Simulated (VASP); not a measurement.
# InTe4 (Pm-3m) in VASP: notebook, part 2 of 2

VASP 6.6.1. Earlier steps stand in the parts before.

### 5 Relaxation of cell and atoms, PBE

INCAR reads:

```
  ALGO = Normal
  EDIFF = 1E-6
  EDIFFG = -0.01
  ENCUT = 600
  GGA = PE
  IBRION = 2
  ISIF = 3
  ISMEAR = 0
  LASPH = True
  LCHARG = False
  LREAL = False
  LWAVE = False
  NELM = 100
  NSW = 100
  PREC = Accurate
  SIGMA = 0.1
```

KPOINTS reads:

```
k-points
0
Gamma
  6 6 6
```

POSCAR reads:

```
InTe4
1.0
    5.8493716000      0.0000000000      0.0000000000
    0.0000000000      5.8493716000      0.0000000000
    0.0000000000      0.0000000000      5.8493716000
In Te
1 4
Direct
    0.5000000000      0.5000000000      0.5000000000
    0.5000000000      0.0000000000      0.0000000000
    0.0000000000      0.5000000000      0.0000000000
    0.0000000000      0.0000000000      0.5000000000
    0.0000000000      0.0000000000      0.0000000000
```

Potentials or basis: VASP PAW PBE potentials, release 64 (In_d, Te).

Run with:

```
cat potpaw_PBE.64/In_d/POTCAR potpaw_PBE.64/Te/POTCAR > POTCAR
mpirun -np 1 vasp_std > vasp.out
```

OUTCAR:

```text
EDIFF = 1E-6
   EDIFFG = -0.01
   ENCUT = 600
   GGA = PE
   IBRION = 2
   ISIF = 3
   ISMEAR = 0
   LASPH = True
   LREAL = False
   NELM = 100
   NSW = 100
   PREC = Accurate

 ion  position               nearest neighbor table
   1  0.500  0.500  0.500-
   2  0.500  0.000  0.000-   5 2.92   5 2.92
   3  0.000  0.500  0.000-   5 2.92   5 2.92
   4  0.000  0.000  0.500-   5 2.92   5 2.92
   5  0.000  0.000  0.000-   2 2.92   3 2.92   4 2.92   4 2.92   3 2.92   2 2.92

  LATTYP: Found a simple cubic cell.
 ALAT       =     5.8493716000

  Lattice vectors:

 A1 = (   5.8493716000,   0.0000000000,   0.0000000000)
 A2 = (   0.0000000000,   5.8493716000,   0.0000000000)
 A3 = (   0.0000000000,   0.0000000000,   5.8493716000)

Analysis of symmetry for initial positions (statically):
=====================================================================
 Subroutine PRICEL returns:
 Original cell was already a primitive cell.

 Routine SETGRP: Setting up the symmetry group for a
 simple cubic supercell.

 Subroutine GETGRP returns: Found 48 space group operations
 (whereof 48 operations were pure point group operations)
 out of a pool of 48 trial point group operations.

The static configuration has the point symmetry O_h .

Analysis of symmetry for dynamics (positions and initial velocities):
=====================================================================
 Subroutine PRICEL returns:
 Original cell was already a primitive cell.

 Routine SETGRP: Setting up the symmetry group for a
 simple cubic supercell.

 Subroutine GETGRP returns: Found 48 space group operations
[... 178 lines left out ...]
      2.92469      0.00000      0.00000         0.000000      0.000000      0.000000
      0.00000      2.92469      0.00000         0.000000      0.000000      0.000000
      0.00000      0.00000      2.92469         0.000000      0.000000      0.000000
      0.00000      0.00000      0.00000         0.000000      0.000000      0.000000
 -----------------------------------------------------------------------------------
    total drift:                                0.000000     -0.000000     -0.000000

  FREE ENERGIE OF THE ION-ELECTRON SYSTEM (eV)
  ---------------------------------------------------
  free  energy   TOTEN  =       -13.6482020417 eV

  energy  without entropy=      -13.6306894386  energy(sigma->0) =      -13.63944574

--------------------------------------- Ionic step        2  -------------------------------------------

 number of electron      36.9999994 magnetization

 Free energy of the ion-electron system (eV)
  ---------------------------------------------------
  ext. energy  EPLUGINS =         0.00000000
  ---------------------------------------------------
  free energy    TOTEN  =       -13.64835775 eV

  energy without entropy =      -13.63091913  energy(sigma->0) =      -13.63963844

 E-fermi :   3.5315     XC(G=0):  -8.3093

 val. band max:        3.5262960214   @ k =   0.5000   0.3333   0.1667
 cond. band min:       3.5477079562   @ k =   0.5000   0.5000   0.0000
 fundamental gap:      0.0214119348
 Fermi energy:         3.5314760473

 k-point     1 :       0.0000    0.0000    0.0000
  band No.  band energies     occupation
      1     -10.5528      2.00000
      2     -10.5528      2.00000
      3     -10.5518      2.00000
      4     -10.5518      2.00000
      5     -10.5518      2.00000
      6      -9.5705      2.00000
[... 489 lines left out ...]
     21       4.1511      0.00000
     22       4.1511      0.00000

------------------------ aborting loop because EDIFF is reached ----------------------------------------

  FORCE on cell =-STRESS in cart. coord.  units (eV):
  Direction    XX          YY          ZZ          XY          YZ          ZX
  --------------------------------------------------------------------------------------
  -------------------------------------------------------------------------------------
  Total        0.0036637      0.0036637      0.0036637      0.0000000     -0.0000000      0.0000000
  in kB        0.0294180      0.0294180      0.0294180      0.0000000     -0.0000000      0.0000000
  external PRESSURE =       0.0294180 kB  Pullay stress =       0.0000000 kB

 VOLUME and BASIS-vectors are now :
 -----------------------------------------------------------------------------
  energy-cutoff  :      600.00
  volume of cell :      199.53
      direct lattice vectors                 reciprocal lattice vectors
     5.843468497  0.000000000 -0.000000000     0.171131238 -0.000000000 -0.000000000
     0.000000000  5.843468497  0.000000000    -0.000000000  0.171131238  0.000000000
     0.000000000 -0.000000000  5.843468497     0.000000000 -0.000000000  0.171131238

 POSITION                                       TOTAL-FORCE (eV/Angst)
 -----------------------------------------------------------------------------------
      2.92173      2.92173      2.92173        -0.000000     -0.000000      0.000000
      2.92173      0.00000     -0.00000         0.000000      0.000000      0.000000
      0.00000      2.92173      0.00000         0.000000      0.000000      0.000000
      0.00000     -0.00000      2.92173         0.000000      0.000000      0.000000
      0.00000      0.00000      0.00000         0.000000      0.000000      0.000000
 -----------------------------------------------------------------------------------
    total drift:                                0.000000     -0.000000     -0.000000

  FREE ENERGIE OF THE ION-ELECTRON SYSTEM (eV)
  ---------------------------------------------------
  free  energy   TOTEN  =       -13.6483577465 eV

  energy  without entropy=      -13.6309191274  energy(sigma->0) =      -13.63963844

 reached required accuracy - stopping structural energy minimisation
```

OSZICAR:

```text
N       E                     dE             d eps       ncg     rms          rms(c)
DAV:   1     0.266722514396E+03    0.26672E+03   -0.15294E+04   880   0.158E+03
DAV:   2     0.177170404057E+02   -0.24901E+03   -0.24429E+03   928   0.319E+02
DAV:   3    -0.124533401874E+02   -0.30170E+02   -0.29629E+02  1106   0.113E+02
DAV:   4    -0.138544920541E+02   -0.14012E+01   -0.13870E+01  1114   0.249E+01
[... 13 lines left out ...]
DAV:   3    -0.136483718831E+02    0.32308E-03   -0.94809E-04  1160   0.275E-01    0.389E-02
DAV:   4    -0.136483581826E+02    0.13701E-04   -0.31665E-05  1020   0.375E-02    0.447E-02
DAV:   5    -0.136483566257E+02    0.15569E-05   -0.58793E-06   922   0.158E-02    0.215E-02
DAV:   6    -0.136483578010E+02   -0.11753E-05   -0.17118E-06   720   0.112E-02    0.213E-03
DAV:   7    -0.136483577465E+02    0.54472E-07   -0.19541E-07   458   0.375E-03
   2 F= -.13648358E+02 E0= -.13639638E+02  d E =-.155705E-03
```

Wall time 1.9 min (1 thread of AMD EPYC 7R13 (Zen 3), shared host); peak memory 0.36 GiB.

Results:

- Free energy: -13.6484 eV
- Relaxed volume: 39.91 Å³/atom
- Relaxed cell: a = 5.843 Å, b = 5.843 Å, c = 5.843 Å, α = 90.00°, β = 90.00°, γ = 90.00°
- Space group after relaxing (to 0.1 Å): Pm-3m (No. 221)
- Energy gained by relaxing: 0.0 meV/atom
- Ionic steps: 2
- Pressure after relaxing: 0.0 GPa
- Band gap on the k mesh: zero (an odd number of electrons rules out a gap without spin polarisation)

Step by step:
| step | energy change (eV) | largest force (eV/Å) | pressure (GPa) | volume (Å³) |
| --- | --- | --- | --- | --- |
| 1 | 0.0000 | 0.0000 | -0.08 | 200.14 |
| 2 | -0.0002 | 0.0000 | 0.00 | 199.53 |

Final structure:
```yaml
crystal:
  lattice:
    - [5.84347, 0.00000, 0.00000]
    - [0.00000, 5.84347, 0.00000]
    - [0.00000, 0.00000, 5.84347]
  atoms:
    - { symbol: In, position: [0.50000, 0.50000, 0.50000] }
    - { symbol: Te, position: [0.50000, 0.00000, 0.00000] }
    - { symbol: Te, position: [0.00000, 0.50000, 0.00000] }
    - { symbol: Te, position: [0.00000, 0.00000, 0.50000] }
    - { symbol: Te, position: [0.00000, 0.00000, 0.00000] }
```

Levels at points of the mesh, in eV from the Fermi level:
```
           k point  band 16  band 17  band 18  band 19  band 20  band 21  band 22
(0.00, 0.00, 0.00)    -0.74    -0.46    -0.46    -0.46     3.74     3.74     3.74
(0.50, 0.00, 0.00)    -0.78    -0.53    -0.46    -0.46     0.71     2.15     3.12
(0.50, 0.50, 0.00)    -1.08    -0.95    -0.43    -0.43     0.02     0.60     2.22
(0.50, 0.50, 0.50)    -1.03    -0.93    -0.93     0.54     0.62     0.62     0.62
```

Caveat: spin-orbit coupling is left out, which moves the levels of the heavy elements; an odd number of electrons without spin polarisation forces a metal; a magnetic or distorted state may lie lower.

### 6 Overview

| task | cell | k mesh | cutoff (eV) | gap on the mesh (eV) | pressure (GPa) | relaxed volume (Å³/atom) |
| --- | --- | --- | --- | --- | --- | --- |
| single point | a = 5.849 Å, 5 atoms | 4 × 4 × 4 | 520 | none | 0.2 | - |
| single point | a = 5.846 Å, 5 atoms | 6 × 6 × 6 | 520 | none | 0.0 | - |
| relaxation of cell and atoms | relaxed from a = 5.849 Å, 5 atoms | 4 × 4 × 4 | 600 | none | 0.0 | 40.34 |
| relaxation of cell and atoms | relaxed from a = 5.849 Å, 5 atoms | 6 × 6 × 6 | 600 | none | 0.0 | 39.91 |

Alike in all rows: level PBE; potentials or basis VASP PAW PBE potentials, release 64 (In_d, Te); no spin polarisation; smearing gaussian 0.1 eV.

Caveats: spin-orbit coupling is left out, which moves the levels of the heavy elements; an odd number of electrons without spin polarisation forces a metal; a magnetic or distorted state may lie lower.

Total energies depend on the potentials used, so only differences within one code and one set of settings carry meaning.

The gap in the log of VASP goes by the Fermi energy; the results here count the filled bands.